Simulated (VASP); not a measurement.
# VO2 (P4_2/mnm) in VASP: settings compared

VO2 is run at these levels: RPBE, PBE exchange alone, revPBE+D3(BJ), PBEsol+D3(BJ), BLYP; tasks: single point, relaxation of cell and atoms.

Program: VASP 6.6.1. These are calculated values, not measurements. Logs are shortened: lines on timing, memory, paths and dates and some standing lists are left out, and cuts for length are marked.

**1. The cell of the first run**

It takes space group P4_2/mnm (No. 136, tetragonal). The conventional cell has a = 4.596 Å, b = 4.596 Å, c = 3.104 Å, α = 90.00°, β = 90.00°, γ = 90.00°. Within 2.6 Å of V (site symmetry mmm) lie 6 O at 1.95 to 2.03 Å. O (site symmetry m2m) has 3 V at 1.95 to 2.03 Å and 1 O at 2.60 Å within 2.7 Å.

**2. Single point, RPBE, collinear spin, ferromagnetic start**

INCAR reads:

```
PREC = Accurate
ENCUT = 600
EDIFF = 1E-6
ISMEAR = -1
SIGMA = 0.05
LREAL = F
LASPH = T
NELM = 200
ALGO = Normal
ISIF = 2
LWAVE = F
LCHARG = F
ISPIN = 2
MAGMOM = 2 2 0 0 0 0
LORBIT = 11
LMAXMIX = 4
GGA = RP
NBANDS = 38
GGA_COMPAT = F
```

KPOINTS reads:

```
regular mesh
0
Gamma
  6 6 9
```

POSCAR reads:

```
VO2
1.0
    4.5956009987      0.0000000000      0.0000000000
    0.0000000000      4.5956009987      0.0000000000
    0.0000000000      0.0000000000      3.1041602572
V O
2 4
Direct
    0.5000000000      0.5000000000      0.5000000000
    0.0000000000      0.0000000000      0.0000000000
    0.2003580000      0.7996420000      0.5000000000
    0.7996420000      0.2003580000      0.5000000000
    0.7003580000      0.7003580000      0.0000000000
    0.2996420000      0.2996420000      0.0000000000
```

Potentials or basis: VASP PAW PBE potentials, release 64 (V_sv, O).

Run with:

```
$ cat potpaw_PBE.64/V_sv/POTCAR potpaw_PBE.64/O/POTCAR > POTCAR
$ mpirun -np 1 vasp_std > vasp.out
```

OUTCAR:

```text
PREC = Accurate
   ENCUT = 600
   EDIFF = 1E-6
   ISMEAR = -1
   LREAL = F
   LASPH = T
   NELM = 200
   ISIF = 2
   ISPIN = 2
   LORBIT = 11
   GGA = RP

 ion  position               nearest neighbor table
   1  0.500  0.500  0.500-   3 1.95   4 1.95   5 2.03   6 2.03   5 2.03   6 2.03
   2  0.000  0.000  0.000-   5 1.95   6 1.95   3 2.03   4 2.03   3 2.03   4 2.03
   3  0.200  0.800  0.500-   1 1.95   2 2.03   2 2.03
   4  0.800  0.200  0.500-   1 1.95   2 2.03   2 2.03
   5  0.700  0.700  0.000-   2 1.95   1 2.03   1 2.03
   6  0.300  0.300  0.000-   2 1.95   1 2.03   1 2.03

  LATTYP: Found a simple tetragonal cell.
 ALAT       =     4.5956009987
 C/A-ratio  =     0.6754633960

  Lattice vectors:

 A1 = (   4.5956009987,   0.0000000000,   0.0000000000)
 A2 = (   0.0000000000,   4.5956009987,   0.0000000000)
 A3 = (   0.0000000000,   0.0000000000,   3.1041602572)

Analysis of symmetry for initial positions (statically):
=====================================================================
 Subroutine PRICEL returns:
 Original cell was already a primitive cell.

 Routine SETGRP: Setting up the symmetry group for a
 simple tetragonal supercell.

 Subroutine GETGRP returns: Found 16 space group operations
 (whereof  8 operations were pure point group operations)
 out of a pool of 16 trial point group operations.

The static configuration has the point symmetry D_2h.
 The point group associated with its full space group is D_4h.

Analysis of symmetry for dynamics (positions and initial velocities):
=====================================================================
 Subroutine PRICEL returns:
 Original cell was already a primitive cell.

 Routine SETGRP: Setting up the symmetry group for a
 simple tetragonal supercell.

 Subroutine GETGRP returns: Found 16 space group operations
 (whereof  8 operations were pure point group operations)
 out of a pool of 16 trial point group operations.

The dynamic configuration has the point symmetry D_2h.
 The point group associated with its full space group is D_4h.

Analysis of structural, dynamic, and magnetic symmetry:
=====================================================================
 Subroutine PRICEL returns:
 Original cell was already a primitive cell.

 Routine SETGRP: Setting up the symmetry group for a
 simple tetragonal supercell.

 Subroutine GETGRP returns: Found 16 space group operations
 (whereof  8 operations were pure point group operations)
 out of a pool of 16 trial point group operations.

The overall configuration has the point symmetry D_2h.
 The point group associated with its full space group is D_4h.

 Subroutine INISYM returns: Found 16 space group operations
 (whereof  8 operations are pure point group operations),
 and found     1 'primitive' translations

----------------------------------------------------------------------------------------

                                     Primitive cell

  volume of cell :      65.5585

  direct lattice vectors                    reciprocal lattice vectors
     4.595600999  0.000000000  0.000000000     0.217599396  0.000000000  0.000000000
     0.000000000  4.595600999  0.000000000     0.000000000  0.217599396  0.000000000
     0.000000000  0.000000000  3.104160257     0.000000000  0.000000000  0.322148316

  length of vectors
     4.595600999  4.595600999  3.104160257     0.217599396  0.217599396  0.322148316

  position of ions in fractional coordinates (direct lattice)
     0.500000000  0.500000000  0.500000000
     0.000000000  0.000000000  0.000000000
     0.200358000  0.799642000  0.500000000
     0.799642000  0.200358000  0.500000000
     0.700358000  0.700358000  0.000000000
     0.299642000  0.299642000  0.000000000

  ion indices of the primitive-cell ions
   primitive index   ion index
                 1           1
                 2           2
                 3           3
                 4           4
                 5           5
                 6           6

----------------------------------------------------------------------------------------

[... 31 lines left out ...]
  0.333333  0.166667  0.000000      8.000000
[... 16 lines left out ...]
  0.333333  0.000000  0.222222      8.000000
  0.500000  0.000000  0.222222      4.000000
 [... further k-points ...]
   k-points           NKPTS =     50   k-points in BZ     NKDIM =     50   number of bands    NBANDS=     38
   number of dos      NEDOS =    301   number of ions     NIONS =      6
   total plane-waves  NPLWV =  44800
   dimension x,y,z NGX =    40 NGY =   40 NGZ =   28
   dimension x,y,z NGXF=    80 NGYF=   80 NGZF=   56
   ions per type =               2   4
   NGX,Y,Z   is equivalent  to a cutoff of  14.47, 14.47, 15.00 a.u.
   NGXF,Y,Z  is equivalent  to a cutoff of  28.94, 28.94, 29.99 a.u.
 SYSTEM =  unknown system
   PREC   = accura    normal or accurate (medium, high low for compatibility)
   ISTART =      0    job   : 0-new  1-cont  2-samecut
   ICHARG =      2    charge: 1-file 2-atom 10-const
   ISPIN  =      2    spin polarized calculation?
   LNONCOLLINEAR =      F non collinear calculations
   LSORBIT =      F    spin-orbit coupling
   LASPH  =      T    aspherical Exc in radial PAW
   ENCUT  =  600.0 eV  44.10 Ry    6.64 a.u.   9.18  9.18  6.20*2*pi/ulx,y,z
   NELM   =    200;   NELMIN=  2; NELMDL= -5     # of ELM steps
   EDIFF  = 0.1E-05   stopping-criterion for ELM
   LREAL  =      F    real-space projection
   EDIFFG = 0.1E-04   stopping-criterion for IOM
   NSW    =      0    number of steps for IOM
   IBRION =     -1    ionic relax: 0-MD 1-quasi-New 2-CG
   NFREE  =      0    steps in history (QN), initial steepest desc. (CG)
   ISIF   =      2    stress and relaxation
   ISYM   =      2    0-nonsym 1-usesym 2-fastsym
   POTIM  = 0.5000    time-step for ionic-motion
   TEBEG  =    0.0;   TEEND  =   0.0 temperature during run
   PSTRESS=    0.0 pullay stress
   NELECT =      50.0000    total number of electrons
   NUPDOWN=      -1.0000    fix difference up-down
   EMIN   =  10.00;   EMAX   =-10.00  energy-range for DOS
   EFERMI =   0.00;   METHOD = LEGACY
   ISMEAR =    -1;   SIGMA  =   0.05  broadening in eV -4-tet -1-fermi 0-gaus
   EFERMI_NEDOS =   21; number of points for ismear=-14 and -15
   IALGO  =     38    algorithm
   IMIX   =      4    mixing-type and parameters
     AMIX     =   0.40;   BMIX     =  1.00
     AMIX_MAG =   1.60;   BMIX_MAG =  1.00
  volume/ion in A,a.u.               =      10.93        73.74
  Fermi-wavevector in a.u.,A,eV,Ry     =   1.495737  2.826533 30.439352  2.237229
  Thomas-Fermi vector in A             =   2.607843
   LORBIT       =     11    0 simple, 1 ext, 2 COOP (PROOUT), +10 PAW based schemes
   GGA     = RP    functional components
   LHFCALC =     F    Hartree Fock is set to
   AEXX    =    0.0000 exact exchange contribution
   IVDW    =     0    specifies the selected vdW correction
   LEPSILON=     F    determine dielectric tensor
   LRPA    =     F    only Hartree local field effects (RPA)
 spin polarized calculation
  energy-cutoff  :      600.00
  volume of cell :       65.56
 maximum number of plane-waves:      2208
 NGX is ok and might be reduce to    40

 number of electron      50.0000003 magnetization       1.9999989

 Free energy of the ion-electron system (eV)
  ---------------------------------------------------
  ext. energy  EPLUGINS =         0.00000000
  ---------------------------------------------------
  free energy    TOTEN  =       -48.96658826 eV

  energy without entropy =      -48.91565442  energy(sigma->0) =      -48.94112134

 E-fermi :   4.9925     XC(G=0): -10.9434

 val. band max:        4.9902281723   @ k =   0.5000   0.3333   0.3333
 cond. band min:       4.9942876093   @ k =   0.3333   0.1667   0.4444
 fundamental gap:      0.0040594370
 Fermi energy:         4.9925316355

 spin component 1

 k-point     1 :       0.0000    0.0000    0.0000
  band No.  band energies     occupation
      1     -61.1156      1.00000
      2     -61.1096      1.00000
      3     -34.8439      1.00000
      4     -34.8439      1.00000
      5     -34.7925      1.00000
      6     -34.7771      1.00000
[... 949 lines left out ...]
     36      14.7976      0.00000
     37      17.8304      0.00000

 [... further k-points ...]

 spin component 2

 k-point     1 :       0.0000    0.0000    0.0000
  band No.  band energies     occupation
      1     -59.9096      1.00000
      2     -59.9032      1.00000
      3     -33.7895      1.00000
      4     -33.7895      1.00000
      5     -33.5467      1.00000
      6     -33.5297      1.00000
[... 949 lines left out ...]
     36      14.9548      0.00000
     37      18.2218      0.00000

 [... further k-points ...]

 [bands above 37 left out]

------------------------ aborting loop because EDIFF is reached ----------------------------------------

  FORCE on cell =-STRESS in cart. coord.  units (eV):
  Direction    XX          YY          ZZ          XY          YZ          ZX
  --------------------------------------------------------------------------------------
  -------------------------------------------------------------------------------------
  Total       -3.5715030     -3.5715030     -9.5598622     -0.0000000      0.0000000      0.0000000
  in kB      -87.2836380    -87.2836380   -233.6326044     -0.0000000      0.0000000      0.0000000
  external PRESSURE =    -136.0666268 kB  Pullay stress =       0.0000000 kB

 VOLUME and BASIS-vectors are now :
 -----------------------------------------------------------------------------
  energy-cutoff  :      600.00
  volume of cell :       65.56
      direct lattice vectors                 reciprocal lattice vectors
     4.595600999  0.000000000  0.000000000     0.217599396  0.000000000  0.000000000
     0.000000000  4.595600999  0.000000000     0.000000000  0.217599396  0.000000000
     0.000000000  0.000000000  3.104160257     0.000000000  0.000000000  0.322148316

 POSITION                                       TOTAL-FORCE (eV/Angst)
 -----------------------------------------------------------------------------------
      2.29780      2.29780      1.55208         0.000000     -0.000000      0.000000
      0.00000      0.00000      0.00000         0.000000     -0.000000      0.000000
      0.92077      3.67484      1.55208        -0.164089      0.164089      0.000000
      3.67484      0.92077      1.55208         0.164089     -0.164089      0.000000
      3.21857      3.21857      0.00000        -0.164089     -0.164089      0.000000
      1.37704      1.37704      0.00000         0.164089      0.164089      0.000000
 -----------------------------------------------------------------------------------
    total drift:                                0.000000     -0.000000     -0.000000

  FREE ENERGIE OF THE ION-ELECTRON SYSTEM (eV)
  ---------------------------------------------------
  free  energy   TOTEN  =       -48.9665882618 eV

  energy  without entropy=      -48.9156544180  energy(sigma->0) =      -48.94112134

 total charge

# of ion       s       p       d       tot
------------------------------------------
    1        2.246   6.259   2.766  11.271
    2        2.246   6.259   2.766  11.271
    3        1.571   3.434   0.000   5.005
    4        1.571   3.434   0.000   5.005
    5        1.571   3.434   0.000   5.005
    6        1.571   3.434   0.000   5.005
--------------------------------------------------
tot         10.774  26.255   5.531  42.561

 magnetization (x)

# of ion       s       p       d       tot
------------------------------------------
    1        0.016   0.012   1.108   1.135
    2        0.016   0.012   1.108   1.135
    3       -0.002  -0.090   0.000  -0.093
    4       -0.002  -0.090   0.000  -0.093
    5       -0.002  -0.090   0.000  -0.093
    6       -0.002  -0.090   0.000  -0.093
--------------------------------------------------
tot          0.022  -0.338   2.216   1.900
```

Wall time 6.5 min (1 thread of Oxide Virtual Turin-like, shared host); peak memory 0.34 GiB.

What came out:

* Free energy: -48.9666 eV
* Pressure: -13.6 GPa
* Largest force: 0.232 eV/Å
* Band gap on the k mesh: zero (filled and empty bands overlap)
* Net moment: 2.00 μB per cell
* Site moments: V +1.14; O -0.09 μB
* Valence electrons inside the program's atomic spheres: V 11.27; O 5.00

Forces in eV/Å, atoms in the order of the input:
```
V    0.000  0.000  0.000
V    0.000  0.000  0.000
O   -0.164  0.164  0.000
O    0.164 -0.164  0.000
O   -0.164 -0.164  0.000
O    0.164  0.164  0.000
```

Stress tensor (GPa, compression positive):
```
 -8.73   0.00   0.00
  0.00  -8.73   0.00
  0.00   0.00 -23.36
```

Levels at points of the mesh, in eV from the Fermi level:
Spin up:
| k point | band 23 | band 24 | band 25 | band 26 | band 27 | band 28 | band 29 | band 30 |
| --- | --- | --- | --- | --- | --- | --- | --- | --- |
| (0.00, 0.00, 0.00) | -1.30 | -0.81 | -0.73 | -0.46 | -0.28 | -0.25 | -0.25 | 1.64 |
| (0.50, 0.00, 0.00) | -1.52 | -1.52 | -0.15 | -0.15 | 0.40 | 0.40 | 0.91 | 0.91 |
| (0.50, 0.50, 0.00) | -2.11 | -2.11 | -0.68 | -0.68 | -0.22 | -0.22 | 1.28 | 1.28 |
Spin down:
```csv
k point,band 21,band 22,band 23,band 24,band 25,band 26,band 27,band 28
"(0.00, 0.00, 0.00)",-1.87,-1.49,-1.49,-1.06,0.92,0.94,0.99,0.99
"(0.50, 0.00, 0.00)",-2.92,-2.92,-1.73,-1.73,1.40,1.40,1.55,1.55
"(0.50, 0.50, 0.00)",-2.59,-2.59,-2.23,-2.23,0.88,0.88,1.01,1.01
```

Caveat: the stress differs along the axes, from -23 to -9 GPa; the PAW data sets were made with another functional, which shifts forces and pressure a little; semilocal functionals often make such compounds metallic where correlation or magnetic order opens a gap, which also shifts bond lengths.

**3. Single point, PBE exchange alone, collinear spin, ferromagnetic start**

Changes to INCAR since step 2:

```diff
@@ -11,3 +11,3 @@
 LWAVE = F
-LCHARG = F
+LCHARG = T
 ISPIN = 2
@@ -16,3 +16,7 @@
 LMAXMIX = 4
-GGA = RP
+GGA = PE
+ALDAC = 0.0
+AGGAC = 0.0
+LELF = T
+LVHAR = T
 NBANDS = 38
```

KPOINTS reads:

```
Automatic mesh
0
Gamma
  6 6 9
```

POSCAR is that of step 2.

Potentials or basis: VASP PAW PBE potentials, release 64 (V_sv, O).

Run with:

```
$ cat potpaw_PBE.64/V_sv/POTCAR potpaw_PBE.64/O/POTCAR > POTCAR
$ mpirun -np 1 vasp_std > vasp.out
```

Wall time 6.7 min (1 thread of Oxide Virtual Turin-like, shared host); peak memory 0.34 GiB.

Results (log left out):

```yaml
Free_energy: -45.0085 eV
Pressure: 0.0 GPa
Largest_force: 0.159 eV/Å
Band_gap_on_the_k_mesh: zero (filled and empty bands overlap)
Net_moment: 2.00 μB per cell
Site_moments: V +1.18; O -0.12 μB
Valence_electrons_inside_the_program's_atomic_spheres: V 11.27; O 5.00
```

Forces in eV/Å, atoms in the order of the input:
```
V    0.000  0.000  0.000
V    0.000  0.000  0.000
O   -0.112  0.112  0.000
O    0.112 -0.112  0.000
O   -0.112 -0.112  0.000
O    0.112  0.112  0.000
```

Stress tensor (GPa, compression positive):
```
 3.99  0.00  0.00
 0.00  3.99  0.00
 0.00  0.00 -7.87
```

Levels at points of the mesh, in eV from the Fermi level:
Spin up:
```tsv
k point	band 23	band 24	band 25	band 26	band 27	band 28	band 29	band 30
(0.00, 0.00, 0.00)	-1.21	-0.74	-0.71	-0.47	-0.26	-0.21	-0.21	1.66
(0.50, 0.00, 0.00)	-1.41	-1.41	-0.16	-0.16	0.45	0.45	0.94	0.94
(0.50, 0.50, 0.00)	-2.01	-2.01	-0.69	-0.69	-0.19	-0.19	1.32	1.32
```
Spin down:
```csv
k point,band 20,band 21,band 22,band 23,band 24,band 25,band 26,band 27,band 28,band 29
"(0.00, 0.00, 0.00)",-3.31,-1.81,-1.46,-1.46,-1.05,1.09,1.11,1.12,1.12,1.20
"(0.50, 0.00, 0.00)",-3.88,-2.85,-2.85,-1.69,-1.69,1.58,1.58,1.67,1.67,2.03
"(0.50, 0.50, 0.00)",-2.88,-2.53,-2.53,-2.18,-2.18,1.08,1.08,1.15,1.15,2.25
```

Caveat: the stress differs along the axes, from -8 to 4 GPa; semilocal functionals often make such compounds metallic where correlation or magnetic order opens a gap, which also shifts bond lengths.

**4. Relaxation of cell and atoms, revPBE+D3(BJ), collinear spin, ferromagnetic start**

This run uses another cell than the first one, of 10.31 Å³/atom.

INCAR reads:

```
PREC = Accurate ; ENCUT = 600
EDIFF = 1E-7 ; ISMEAR = -1
SIGMA = 0.05 ; LREAL = F
LASPH = T ; NELM = 200
ALGO = Normal ; ISIF = 3
LWAVE = F ; LCHARG = F
ISPIN = 2 ; MAGMOM = 2 2 0 0 0 0
LORBIT = 11 ; LMAXMIX = 4
GGA = RE ; IVDW = 12
IBRION = 2 ; NSW = 60
EDIFFG = -0.01 ; GGA_COMPAT = F
NELMIN = 4
```

KPOINTS reads:

```
regular mesh
0
Gamma
  6 6 9
```

Changes to POSCAR since step 3:

```diff
@@ -2,5 +2,5 @@
 1.0
-    4.5956009987      0.0000000000      0.0000000000
-    0.0000000000      4.5956009987      0.0000000000
-    0.0000000000      0.0000000000      3.1041602572
+    4.5072020454      0.0000000000      0.0000000000
+    0.0000000000      4.5072020454      0.0000000000
+    0.0000000000      0.0000000000      3.0444500000
 V O
```

Run with:

```
$ cat potpaw_PBE.64/V_sv/POTCAR potpaw_PBE.64/O/POTCAR > POTCAR
$ mpirun -np 1 vasp_std > vasp.out
```

Wall time 25 min (1 thread of Oxide Virtual Turin-like, shared host); peak memory 0.3 GiB.

Results (log left out):

| Item | Value |
| --- | --- |
| Free energy | -52.5302 eV |
| Relaxed volume | 9.79 Å³/atom |
| Relaxed cell | a = 4.554 Å, b = 4.554 Å, c = 2.831 Å, α = 90.00°, β = 90.00°, γ = 90.00° |
| Space group after relaxing (to 0.1 Å) | P4_2/mnm (No. 136) |
| Energy gained by relaxing | 56.6 meV/atom |
| Ionic steps | 9 |
| Pressure after relaxing | 0.0 GPa |
| Band gap on the k mesh | zero (filled and empty bands overlap) |
| Net moment | 2.00 μB per cell |
| Site moments | V +1.06; O -0.06 μB |
| Valence electrons inside the program's atomic spheres | V 11.54; O 5.06 |
| Dispersion energy per atom | -0.473 eV |

Stress tensor (GPa, compression positive):
```
 0.08  0.00  0.00
 0.00  0.08  0.00
 0.00  0.00 -0.09
```

Step by step:
```csv
step,energy change (eV),largest force (eV/Å),pressure (GPa),volume (Å³)
1,0.0000,0.2107,-11.75,61.85
2,-0.1314,0.4522,17.34,55.27
3,-0.2475,0.0861,3.95,57.73
4,-0.3323,0.1860,2.42,58.24
5,-0.3335,0.1989,2.29,58.31
6,-0.3330,0.0666,-2.95,59.43
7,-0.3392,0.0641,-0.33,58.85
8,-0.3398,0.0169,-0.06,58.75
9,-0.3398,0.0017,0.02,58.72
```

Final structure:
```
CELL_PARAMETERS angstrom
4.55448 0.00000 0.00000
0.00000 4.55448 0.00000
0.00000 0.00000 2.83080
ATOMIC_POSITIONS crystal
V 0.50000 0.50000 0.50000
V 0.00000 0.00000 0.00000
O 0.20102 0.79898 0.50000
O 0.79898 0.20102 0.50000
O 0.70102 0.70102 0.00000
O 0.29898 0.29898 0.00000
```

Levels at points of the mesh, in eV from the Fermi level:
Spin up:
```csv
k point,band 24,band 25,band 26,band 27,band 28,band 29
"(0.00, 0.00, 0.00)",-1.47,-1.04,-0.81,-0.34,-0.34,-0.26
"(0.50, 0.00, 0.00)",-2.17,-0.33,-0.33,0.32,0.32,1.00
"(0.50, 0.50, 0.00)",-2.71,-1.01,-1.01,-0.32,-0.32,1.41
```
Spin down:
| k point | band 21 | band 22 | band 23 | band 24 | band 25 | band 26 | band 27 | band 28 |
| --- | --- | --- | --- | --- | --- | --- | --- | --- |
| (0.00, 0.00, 0.00) | -2.14 | -2.02 | -2.02 | -1.50 | 0.23 | 0.27 | 0.84 | 0.99 |
| (0.50, 0.00, 0.00) | -3.11 | -3.11 | -2.26 | -2.26 | 0.84 | 0.84 | 1.56 | 1.56 |
| (0.50, 0.50, 0.00) | -2.83 | -2.83 | -2.78 | -2.78 | 0.18 | 0.18 | 1.01 | 1.01 |

Caveat: the PAW data sets were made with another functional, which shifts forces and pressure a little; semilocal functionals often make such compounds metallic where correlation or magnetic order opens a gap, which also shifts bond lengths. With open d or f shells a metallic result of revPBE can be an artefact of self-interaction; +U or a hybrid may open a gap.

[end of part 1 of 2]

The gap in the log of VASP goes by the Fermi energy; the results here count the filled bands.